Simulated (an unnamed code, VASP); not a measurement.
**One calculation of SrOs, two programs**

```
CELL_PARAMETERS angstrom
3.32171 0.00000 0.00000
0.00000 3.32171 0.00000
0.00000 0.00000 4.35381
ATOMIC_POSITIONS crystal
Sr 0.50000 0.50000 0.50000
Os 0.00000 0.00000 0.00000
```

Alike in both runs: task relaxation of cell and atoms; functional PBE; k mesh 16 × 16 × 14; occupations gaussian, width 0.1 eV; no spin polarisation.

```csv
,VASP,unnamed code
version,VASP 6.6.1,unnamed code
potentials or method,"VASP PAW PBE potentials, release 64 (Sr_sv, Os)","scalar-relativistic, plane waves, PAW"
plane-wave cutoff (eV),600,420
valence electrons in the cell,18,26
```

|  | VASP | unnamed code | unnamed code less VASP |
| --- | --- | --- | --- |
| gap on the k mesh at the Fermi level, each at its own relaxed structure (eV) | none | none | - |
| relaxed volume (Å³/atom) | 21.75 | 21.60 | -0.152 |
| relaxed length of the cell vector where the two differ most in proportion (Å) | 3.010 | 2.996 | -0.0146 |

A gap of «none» marks a metal or a gap that the smearing closes. VASP's potentials hold 18 valence electrons a cell and the unnamed code's 26, so a difference there can come from the potentials and not from the codes.

Spin-orbit coupling is off throughout.

Time and hardware:

|  | VASP | unnamed code |
| --- | --- | --- |
| wall time | not given | 126 s |
| run on | 1 core | 1 thread |
| processor | AMD EPYC 9R45 (Zen 5) | Arm Neoverse V2 |
| launch command | `mpirun -np 1 vasp_std > vasp.out` | `dft run input.yaml --threads 1 --pin off --max-ram 2560MiB --backend cpu --events-out ev --progress --plain --runs-dir out` |

Each time is that of a single run on a host shared with other jobs, which can slow it. The unnamed code's time covers its whole relaxation, of 9 steps. The unnamed code was a development build.
